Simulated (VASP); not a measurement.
# HfN (Fm-3m) in VASP: relaxation of cell and atoms with PBEsol

Aim: the relaxation of cell and atoms of HfN with PBEsol.

All numbers are computed with VASP 6.6.1; they aren't measurements. Logs are shortened: lines on timing, memory, paths and dates and some standing lists are left out, and cuts for length are marked.

## 1. The cell of the first run

It takes space group Fm-3m (No. 225, cubic). Conventional cell: a = 4.512 Å, b = 4.512 Å, c = 4.512 Å, α = 90.00°, β = 90.00°, γ = 90.00°. Within 3.0 Å of Hf (site symmetry m-3m) lie 6 N at 2.26 Å. N (site symmetry m-3m) has 6 Hf at 2.26 Å within 3.0 Å.

## 2. Relaxation of cell and atoms, PBEsol

INCAR reads:

```
SYSTEM = HfN
ALGO = Normal
EDIFF = 1E-7
EDIFFG = -0.002
ENCUT = 600
GGA = PS
GGA_COMPAT = .FALSE.
IBRION = 2
ISIF = 3
ISMEAR = 0
LASPH = .TRUE.
LCHARG = .FALSE.
LREAL = .FALSE.
LWAVE = .FALSE.
NELM = 120
NELMIN = 4
NSW = 100
PREC = Accurate
SIGMA = 0.1
```

KPOINTS reads:

```
k-points
0
G
  16 16 16
  0 0 0
```

POSCAR reads:

```
HfN
1.0
    0.0000000000      2.2558601200      2.2558601200
    2.2558601200      0.0000000000      2.2558601200
    2.2558601200      2.2558601200      0.0000000000
Hf N
1 1
Direct
    0.0000000000      0.0000000000      0.0000000000
    0.5000000000      0.5000000000      0.5000000000
```

Potentials or basis: VASP PAW PBE potentials, release 64 (Hf_pv, N).

On the command line:

```sh
cat potpaw_PBE.64/Hf_pv/POTCAR potpaw_PBE.64/N/POTCAR > POTCAR
mpirun -np 1 vasp_std > vasp.out
```

OUTCAR:

```text
SYSTEM = HfN
   EDIFF = 1E-7
   EDIFFG = -0.002
   ENCUT = 600
   GGA = PS
   IBRION = 2
   ISIF = 3
   ISMEAR = 0
   LASPH = .TRUE.
   LREAL = .FALSE.
   NELM = 120
   NELMIN = 4
   NSW = 100
   PREC = Accurate

 ion  position               nearest neighbor table
   1  0.000  0.000  0.000-   2 2.26   2 2.26   2 2.26   2 2.26   2 2.26   2 2.26
   2  0.500  0.500  0.500-   1 2.26   1 2.26   1 2.26   1 2.26   1 2.26   1 2.26

  LATTYP: Found a face centered cubic cell.
 ALAT       =     4.5117202400

  Lattice vectors:

 A1 = (   0.0000000000,   2.2558601200,   2.2558601200)
 A2 = (   2.2558601200,   0.0000000000,   2.2558601200)
 A3 = (   2.2558601200,   2.2558601200,   0.0000000000)

Analysis of symmetry for initial positions (statically):
=====================================================================
 Subroutine PRICEL returns:
 Original cell was already a primitive cell.

 Routine SETGRP: Setting up the symmetry group for a
 face centered cubic supercell.

 Subroutine GETGRP returns: Found 48 space group operations
 (whereof 48 operations were pure point group operations)
 out of a pool of 48 trial point group operations.

The static configuration has the point symmetry O_h .

Analysis of symmetry for dynamics (positions and initial velocities):
=====================================================================
 Subroutine PRICEL returns:
 Original cell was already a primitive cell.

 Routine SETGRP: Setting up the symmetry group for a
 face centered cubic supercell.

 Subroutine GETGRP returns: Found 48 space group operations
 (whereof 48 operations were pure point group operations)
 out of a pool of 48 trial point group operations.

The dynamic configuration has the point symmetry O_h .

 Subroutine INISYM returns: Found 48 space group operations
 (whereof 48 operations are pure point group operations),
 and found     1 'primitive' translations

----------------------------------------------------------------------------------------

                                     Primitive cell

  volume of cell :      22.9597

  direct lattice vectors                    reciprocal lattice vectors
     0.000000000  2.255860120  2.255860120    -0.221644948  0.221644948  0.221644948
     2.255860120  0.000000000  2.255860120     0.221644948 -0.221644948  0.221644948
     2.255860120  2.255860120  0.000000000     0.221644948  0.221644948 -0.221644948

  length of vectors
     3.190267977  3.190267977  3.190267977     0.383900312  0.383900312  0.383900312

  position of ions in fractional coordinates (direct lattice)
     0.000000000  0.000000000  0.000000000
     0.500000000  0.500000000  0.500000000

  ion indices of the primitive-cell ions
   primitive index   ion index
                 1           1
                 2           2

----------------------------------------------------------------------------------------

 KPOINTS: k-points

Automatic generation of k-mesh.
 Grid dimensions read from file:
 generate k-points for:   16   16   16

 Generating k-lattice:

  Cartesian coordinates                     Fractional coordinates (reciprocal lattice)
    -0.013852809  0.013852809  0.013852809     0.062500000  0.000000000  0.000000000
     0.013852809 -0.013852809  0.013852809     0.000000000  0.062500000  0.000000000
     0.013852809  0.013852809 -0.013852809     0.000000000  0.000000000  0.062500000

  Length of vectors
     0.023993769  0.023993769  0.023993769

  Shift w.r.t. Gamma in fractional coordinates (k-lattice)
     0.000000000  0.000000000  0.000000000

 Subroutine IBZKPT returns following result:
 ===========================================

 Found    145 irreducible k-points:

 Following reciprocal coordinates:
            Coordinates               Weight
  0.000000  0.000000  0.000000      1.000000
  0.062500  0.000000  0.000000      8.000000
  0.125000  0.000000  0.000000      8.000000
  0.187500  0.000000  0.000000      8.000000
  0.250000  0.000000  0.000000      8.000000
  0.312500  0.000000  0.000000      8.000000
[... 16 lines left out ...]
 -0.125000  0.062500  0.000000     24.000000
 -0.062500  0.062500  0.000000     12.000000
 [... further k-points ...]
   k-points           NKPTS =    145   k-points in BZ     NKDIM =    145   number of bands    NBANDS=     11
   number of dos      NEDOS =    301   number of ions     NIONS =      2
   total plane-waves  NPLWV =  21952
   dimension x,y,z NGX =    28 NGY =   28 NGZ =   28
   dimension x,y,z NGXF=    56 NGYF=   56 NGZF=   56
   ions per type =               1   1
   NGX,Y,Z   is equivalent  to a cutoff of  14.59, 14.59, 14.59 a.u.
   NGXF,Y,Z  is equivalent  to a cutoff of  29.18, 29.18, 29.18 a.u.
 SYSTEM =  HfN
   PREC   = accura    normal or accurate (medium, high low for compatibility)
   ISTART =      0    job   : 0-new  1-cont  2-samecut
   ICHARG =      2    charge: 1-file 2-atom 10-const
   ISPIN  =      1    spin polarized calculation?
   LNONCOLLINEAR =      F non collinear calculations
   LSORBIT =      F    spin-orbit coupling
   LASPH  =      T    aspherical Exc in radial PAW
   ENCUT  =  600.0 eV  44.10 Ry    6.64 a.u.   6.37  6.37  6.37*2*pi/ulx,y,z
   NELM   =    120;   NELMIN=  4; NELMDL= -5     # of ELM steps
   EDIFF  = 0.1E-06   stopping-criterion for ELM
   LREAL  =      F    real-space projection
   EDIFFG = -.2E-02   stopping-criterion for IOM
   NSW    =    100    number of steps for IOM
   IBRION =      2    ionic relax: 0-MD 1-quasi-New 2-CG
   NFREE  =      1    steps in history (QN), initial steepest desc. (CG)
   ISIF   =      3    stress and relaxation
   ISYM   =      2    0-nonsym 1-usesym 2-fastsym
   POTIM  = 0.5000    time-step for ionic-motion
   TEBEG  =    0.0;   TEEND  =   0.0 temperature during run
   PSTRESS=    0.0 pullay stress
   NELECT =      15.0000    total number of electrons
   NUPDOWN=      -1.0000    fix difference up-down
   EMIN   =  10.00;   EMAX   =-10.00  energy-range for DOS
   EFERMI =   0.00;   METHOD = LEGACY
   ISMEAR =     0;   SIGMA  =   0.10  broadening in eV -4-tet -1-fermi 0-gaus
   EFERMI_NEDOS =   21; number of points for ismear=-14 and -15
   IALGO  =     38    algorithm
   IMIX   =      4    mixing-type and parameters
     AMIX     =   0.40;   BMIX     =  1.00
     AMIX_MAG =   1.60;   BMIX_MAG =  1.00
  volume/ion in A,a.u.               =      11.48        77.47
  Fermi-wavevector in a.u.,A,eV,Ry     =   1.420528  2.684408 27.455188  2.017899
  Thomas-Fermi vector in A             =   2.541434
   LORBIT       =      0    0 simple, 1 ext, 2 COOP (PROOUT), +10 PAW based schemes
   GGA     = PS    functional components
   LHFCALC =     F    Hartree Fock is set to
   AEXX    =    0.0000 exact exchange contribution
   IVDW    =     0    specifies the selected vdW correction
   LEPSILON=     F    determine dielectric tensor
   LRPA    =     F    only Hartree local field effects (RPA)
 conjugate gradient relaxation of ions
 non-spin polarized calculation
 Gauss-broadening in eV      SIGMA  =   0.10
  energy-cutoff  :      600.00
  volume of cell :       22.96
 maximum number of plane-waves:       785
 NGX is ok and might be reduce to    28

--------------------------------------- Ionic step        1  -------------------------------------------

 number of electron      15.0000002 magnetization

 Free energy of the ion-electron system (eV)
  ---------------------------------------------------
  ext. energy  EPLUGINS =         0.00000000
  ---------------------------------------------------
  free energy    TOTEN  =       -22.99398838 eV

  energy without entropy =      -22.99102783  energy(sigma->0) =      -22.99250810

------------------------ aborting loop because EDIFF is reached ----------------------------------------

  FORCE on cell =-STRESS in cart. coord.  units (eV):
  Direction    XX          YY          ZZ          XY          YZ          ZX
  --------------------------------------------------------------------------------------
  -------------------------------------------------------------------------------------
  Total       -0.5978677     -0.5978677     -0.5978677      0.0000000      0.0000000      0.0000000
  in kB      -41.7204693    -41.7204693    -41.7204693      0.0000000      0.0000000      0.0000000
  external PRESSURE =     -41.7204693 kB  Pullay stress =       0.0000000 kB
[... 165 lines left out ...]
  energy  without entropy=      -22.9954881880  energy(sigma->0) =      -22.99696042

--------------------------------------- Ionic step        6  -------------------------------------------

 number of electron      15.0000002 magnetization

 Free energy of the ion-electron system (eV)
  ---------------------------------------------------
  ext. energy  EPLUGINS =         0.00000000
  ---------------------------------------------------
  free energy    TOTEN  =       -22.99843444 eV

  energy without entropy =      -22.99549027  energy(sigma->0) =      -22.99696235

 E-fermi :   8.3595     XC(G=0): -12.9932

 val. band max:        8.3473037336   @ k =  -0.4375   0.3125   0.1250
 cond. band min:       8.3604821250   @ k =  -0.1250   0.0625   0.0000
 fundamental gap:      0.0131783914
 Fermi energy:         8.3595245905

 k-point     1 :       0.0000    0.0000    0.0000
  band No.  band energies     occupation
      1     -22.6186      2.00000
      2     -22.6186      2.00000
      3     -22.6186      2.00000
      4      -9.1833      2.00000
      5       5.3629      2.00000
      6       5.3629      2.00000
      7       5.3629      2.00000
      8       7.9849      2.00000
      9       7.9849      2.00000
     10       7.9849      2.00000
     11      10.3632      0.00000
[... 309 lines left out ...]
 k-point    24 :      -0.0625    0.0625    0.0000
  band No.  band energies     occupation
      1     -22.7237      2.00000
      2     -22.6447      2.00000
      3     -22.6205      2.00000
      4      -8.9340      2.00000
      5       4.3211      2.00000
      6       4.6697      2.00000
      7       4.9948      2.00000
      8       8.1630      1.99456
      9       8.1635      1.99443
     10       8.6224      0.00020
     11      10.5162      0.00000

 [... further k-points ...]

------------------------ aborting loop because EDIFF is reached ----------------------------------------

  FORCE on cell =-STRESS in cart. coord.  units (eV):
  Direction    XX          YY          ZZ          XY          YZ          ZX
  --------------------------------------------------------------------------------------
  -------------------------------------------------------------------------------------
  Total       -0.0000139     -0.0000139     -0.0000139     -0.0000000      0.0000000     -0.0000000
  in kB       -0.0009847     -0.0009847     -0.0009847     -0.0000000      0.0000000     -0.0000000
  external PRESSURE =      -0.0009847 kB  Pullay stress =       0.0000000 kB
[... 17 lines left out ...]
  FREE ENERGIE OF THE ION-ELECTRON SYSTEM (eV)
  ---------------------------------------------------
  free  energy   TOTEN  =       -22.9984344431 eV

  energy  without entropy=      -22.9954902668  energy(sigma->0) =      -22.99696235

 reached required accuracy - stopping structural energy minimisation
```

Run time: 2.5 min. Hardware: 1 thread of Intel Xeon 8481C, shared host; peak memory 0.21 GiB.

What came out:

* Free energy: -22.9984 eV
* Relaxed volume: 11.31 Å³/atom
* Relaxed cell: a = 3.175 Å, b = 3.175 Å, c = 3.175 Å, α = 60.00°, β = 60.00°, γ = 60.00°
* Space group after relaxing (to 0.1 Å): Fm-3m (No. 225)
* Energy gained by relaxing: 2.2 meV/atom
* Ionic steps: 6
* Pressure after relaxing: 0.0 GPa
* Band gap on the k mesh: zero (an odd number of electrons rules out a gap without spin polarisation)

The path:
```
step  energy change (eV)  largest force (eV/Å)  pressure (GPa)  volume (Å³)
   1              0.0000                0.0000           -4.17        22.96
   2              0.0131                0.0000            8.98        21.98
   3             -0.0044                0.0000           -0.03        22.63
   4             -0.0044                0.0000            0.05        22.62
   5             -0.0044                0.0000           -0.08        22.63
   6             -0.0044                0.0000            0.00        22.62
```

Final structure:
```
CELL_PARAMETERS angstrom
0.00000 2.24480 2.24480
2.24480 0.00000 2.24480
2.24480 2.24480 0.00000
ATOMIC_POSITIONS crystal
Hf 0.00000 0.00000 0.00000
N 0.50000 0.50000 0.50000
```

Levels at points of the mesh, in eV from the Fermi level:
| k point | band 4 | band 5 | band 6 | band 7 | band 8 | band 9 | band 10 | band 11 |
| --- | --- | --- | --- | --- | --- | --- | --- | --- |
| (0.00, 0.00, 0.00) | -17.54 | -3.00 | -3.00 | -3.00 | -0.37 | -0.37 | -0.37 | 2.00 |
| (0.50, 0.00, 0.00) | -14.66 | -9.01 | -6.26 | -6.26 | 3.39 | 3.82 | 3.82 | 4.52 |
| (0.50, 0.50, 0.00) | -16.42 | -5.38 | -3.92 | -3.66 | -3.66 | 4.20 | 5.70 | 5.71 |

Caveat: the PAW data sets were made with another functional, which shifts forces and pressure a little; spin-orbit coupling is left out, which moves the levels of the heavy elements; an odd number of electrons without spin polarisation forces a metal; a magnetic or distorted state may lie lower.
